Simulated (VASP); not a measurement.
Set up this calculation in VASP 6.6.1, as the native input.

```
Task                    : single point
Functional              : LDA
Potentials or basis     : VASP PAW LDA potentials, release 64 (Br)
Cutoff                  : 400 eV
k mesh                  : 12 × 12 × 12
Occupations             : fermi-dirac, width 0.1 eV
Spin                    : no spin polarisation
Dipole correction       : no
k mesh for the DOS      : 18 × 18 × 18
Occupations for the DOS : tetrahedron
Further INCAR settings  : ALGO = Normal; EDIFF = 1e-06; NBANDS = 10
```

Br:

```
CELL_PARAMETERS angstrom
2.98559 0.00000 0.00000
0.00000 2.98559 0.00000
0.00000 0.00000 2.98559
ATOMIC_POSITIONS crystal
Br 0.00000 0.00000 0.00000
```

These files were run (other wordings do the same):

POSCAR

```
Br
1.0
    2.9855851172      0.0000000000      0.0000000000
    0.0000000000      2.9855851172      0.0000000000
    0.0000000000      0.0000000000      2.9855851172
Br
1
Direct
    0.0000000000      0.0000000000      0.0000000000
```

INCAR.step1

```
  ALGO = Normal
  EDIFF = 1E-6
  ENCUT = 400
  GGA = CA
  GGA_COMPAT = False
  ISIF = 2
  ISMEAR = -1
  LASPH = True
  LCHARG = True
  LORBIT = 11
  LREAL = False
  LWAVE = False
  NBANDS = 10
  NEDOS = 2001
  NELM = 120
  PREC = Accurate
  SIGMA = 0.1
```

KPOINTS.step1

```
k-points
0
Gamma
  12 12 12
```

INCAR.step2

```
  ALGO = Normal
  EDIFF = 1E-6
  ENCUT = 400
  GGA = CA
  GGA_COMPAT = False
  ICHARG = 11
  ISIF = 2
  ISMEAR = -5
  LASPH = True
  LCHARG = False
  LORBIT = 11
  LREAL = False
  LWAVE = False
  NBANDS = 10
  NEDOS = 2001
  NELM = 120
  PREC = Accurate
  SIGMA = 0.1
```

KPOINTS.step2

```
k-points
0
Gamma
  18 18 18
```

Potentials or basis: VASP PAW LDA potentials, release 64 (Br).

The run is started by

```bash
$ cat potpaw_LDA.64/Br/POTCAR > POTCAR
$ cp INCAR.step1 INCAR
$ cp KPOINTS.step1 KPOINTS
$ mpirun -np 1 vasp_std > vasp.out
$ cp INCAR.step2 INCAR
$ cp KPOINTS.step2 KPOINTS
$ mpirun -np 1 vasp_std > vasp.out
```

Results of the run:

* Valence electrons inside the program's atomic spheres: Br 4.69

Caveat: an odd number of electrons without spin polarisation forces a metal; a magnetic or distorted state may lie lower.

Run time: 38 s on 1 thread of Intel Xeon 8481C (shared host), peak memory 0.15 GiB.
